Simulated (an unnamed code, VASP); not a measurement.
## YN: VASP beside the unnamed code

INCAR

```
SYSTEM = YN
PREC = Accurate
ENCUT = 600
EDIFF = 1E-6
ISMEAR = 0
SIGMA = 0.02
LREAL = .False.
LASPH = .True.
NELM = 120
ALGO = Normal
ISIF = 2
LWAVE = .False.
LCHARG = .False.
GGA = PE
NBANDS = 15
GGA_COMPAT = .False.
```

File KPOINTS:

```
Automatic mesh
0
Gamma
  10 10 10
  0 0 0
```

POSCAR

```
YN
1.0
    0.0000000000      2.6393655888      2.6393655888
    2.6393655888      0.0000000000      2.6393655888
    2.6393655888      2.6393655888      0.0000000000
Y N
1 1
Direct
    0.0000000000      0.0000000000      0.0000000000
    0.7500000000      0.7500000000      0.7500000000
```

Input for the unnamed code:

```yaml
crystal:
  lattice:
    - [0.0, 2.6393655888, 2.6393655888]
    - [2.6393655888, 0.0, 2.6393655888]
    - [2.6393655888, 2.6393655888, 0.0]
  atoms:
    - { symbol: "Y", position: [0.0, 0.0, 0.0] }
    - { symbol: "N", position: [0.75, 0.75, 0.75] }
basis:
  ecutwfc: 420
kpoints:
  mp_grid: { grid: [10, 10, 10] }
  band_path: { path: [VBM, CBM], npoints: 2 }
hamiltonian:
  xc: pbe
scf:
  occupations: { method: gaussian, width: 0.02 }
output:
  forces: true
  stress: true
  eigenvalues: true
checkpoint:
  read: start.run
  write: ck
  compress: false
  write_wavefunctions: false
  write_every: 100000
```

Alike in both runs: task single point; functional PBE; k mesh 10 × 10 × 10; occupations gaussian, width 0.02 eV; no spin polarisation.

|  | VASP | unnamed code |
| --- | --- | --- |
| version | VASP 6.6.1 | unnamed code |
| potentials or method | VASP PAW PBE potentials, release 64 (Y_sv, N), cutoff 600 eV | scalar-relativistic, plane waves, PAW |
| valence electrons in the cell | 16 | 16 |

|  | VASP | unnamed code | unnamed code less VASP |
| --- | --- | --- | --- |
| gap on the k mesh at the Fermi level (eV) | 2.05 | 2.06 | +0.014 |
| least direct gap on the mesh (eV) | 2.22 | 2.22 | +0.003 |
| pressure (GPa) | -0.2 | 0.0 | +0.24 |

Run times:

|  | VASP | unnamed code |
| --- | --- | --- |
| wall time | not given | 3.2 s |
| run on | 1 core | 1 thread |
| processor | Intel Xeon 8259CL | Intel Xeon Platinum 8375C (Ice Lake) |
| launch command | `mpirun -np 1 vasp_std > vasp.out` | `dft run input.yaml --threads 1 --pin off --max-ram 2560MiB --backend cpu --events-out ev --progress --plain --runs-dir out` |

Each run was timed once on a shared host, so it is rough. A run may also have computed things that aren't shown. The unnamed code was a development build. These times show the scale of the cost.
